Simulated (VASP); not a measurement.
Runs of VASP 6.6.1 on Rh. The structure is that of space group Fm-3m (No. 225), or close to it. The cells are those of the table. 

```tsv
task	cell	k mesh	gap on the mesh (eV)	pressure (GPa)
single point	a = 2.623 Å, angles 60.0°, 1 atom	18 × 18 × 18	none	23.3
single point	a = 2.595 Å, angles 60.0°, 1 atom	18 × 18 × 18	none	37.5
single point	a = 2.684 Å, angles 60.0°, 1 atom	8 × 8 × 8	none	0.4
single point	a = 2.705 Å, angles 60.0°, 1 atom	18 × 18 × 18	none	(a)
relaxation of cell and atoms	relaxed from a = 2.684 Å, angles 60.0°, 1 atom	18 × 18 × 18	none	0.0
```

Alike in all rows: level r2SCAN+rVV10; potentials or basis VASP PAW PBE potentials, release 64 (Rh_pv); no spin polarisation; cutoff (eV) 550; smearing gaussian 0.1 eV.

**Question.** Fill in the values left out.

**Answer.** (a) -6.7.

Caveats: the PAW data sets were made with another functional, which shifts forces and pressure a little; an empty level that is flat over the whole mesh can mark a ghost state of the potentials, or a narrow d or f band (at least some runs); the cell stands under pressure (at least some runs); the cell stands under tension (at least some runs).

A k mesh can miss the band edges, and the runs leave out spin-orbit coupling on Rh.

A gap of «none» marks levels without a gap at the run's occupations.

Timing: 5 timed runs behind this took 35 s to 3.8 min of wall time each (median 2 min), on one MPI rank of various AMD EPYC and Intel Xeon processors. Launch command: `mpirun -np 1 vasp_std > vasp.out`. The machines were shared with other jobs.
